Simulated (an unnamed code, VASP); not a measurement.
PbF2: VASP beside the unnamed code

```
Pb F
1.0
     0.00000    2.94934    2.94934
     2.94934    0.00000    2.94934
     2.94934    2.94934    0.00000
Pb F
1 2
Direct
  0.00000 0.00000 0.00000
  0.25000 0.25000 0.25000
  0.75000 0.75000 0.75000
```

Alike in both runs: functional PBEsol; k mesh 12 × 12 × 12; occupations fermi-dirac, width 0.05 eV; no spin polarisation.

The unnamed code relaxed the structure, and its values are those at the end. VASP's run is a single point on that final structure, the one shown.

```csv
,VASP,unnamed code
version,VASP 6.6.1,unnamed code
potentials or method,"VASP PAW PBE potentials, release 64 (Pb_d, F)","PAW with the unnamed code's default frozen-core files, scalar-relativistic"
plane-wave cutoff (eV),520,420
valence electrons in the cell,28,28
```

|  | VASP | unnamed code | unnamed code less VASP |
| --- | --- | --- | --- |
| pressure (GPa) | -0.2 | 0.0 | +0.22 |

VASP's potentials were made for PBE, not for PBEsol. The functional is the same, so the differences come from potentials, cutoffs and numerics.

Spin-orbit coupling is off throughout.

Run times:

|  | VASP | unnamed code |
| --- | --- | --- |
| wall time | not given | 21 s |
| run on | 1 core | 1 thread |
| processor | Intel Xeon 6975P-C (Granite Rapids) | Intel Xeon Platinum 8488C (Sapphire Rapids) |
| launch command | `mpirun -np 1 vasp_std > vasp.out` | `dft run input.yaml --threads 1 --pin off --max-ram 3072MiB --backend cpu --events-out ev --progress --plain --runs-dir out` |

Each time is that of a single run on a host shared with other jobs, which can slow it. The unnamed code's time covers its whole relaxation, of 6 steps. The unnamed code was a development build.
